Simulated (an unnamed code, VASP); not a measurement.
**Two plane-wave programs on ZnS**

```
Zn S
1.0
     0.00000    2.70465    2.70465
     2.70465    0.00000    2.70465
     2.70465    2.70465    0.00000
Zn S
1 1
Direct
  0.00000 0.00000 0.00000
  0.77614 0.75000 0.75000
```

Change from the starting cell: all S atoms moved -0.100 Å, as atom 2 towards its neighbour atom 2 (S) at 3.825 Å.

Alike in both runs: task single point; functional LDA; k mesh 10 × 10 × 10; occupations gaussian, width 0.05 eV; no spin polarisation.

|  | VASP | unnamed code |
| --- | --- | --- |
| version | VASP 6.6.1 | unnamed code |
| potentials or method | VASP PAW LDA potentials, release 64 (Zn, S) | scalar-relativistic, plane waves, PAW |
| plane-wave cutoff (eV) | 520 | 420 |
| valence electrons in the cell | 18 | 18 |

VASP gave:

| Property | Result |
| --- | --- |
| gap on the k mesh at the Fermi level (eV) | 1.80 |
| least direct gap on the mesh (eV) | 1.80 |
| pressure (GPa) | -4.2 |
| traceless stress, the component that is largest in VASP (GPa) | 1.31 |
| rms of the force components (eV/Å) | 0.323 |

Question: Which values does the unnamed code return?

Answer: gap on the k mesh at the Fermi level (eV): 1.77; least direct gap on the mesh (eV): 1.77; pressure (GPa): -4.4; traceless stress, the component that is largest in VASP (GPa): 1.28; rms of the force components (eV/Å): 0.321.

LDA's correlation is that of Perdew and Zunger in VASP and of Perdew and Wang (1992) in the unnamed code. Atom by atom the forces differ by 0.003 eV/Å (rms over components).
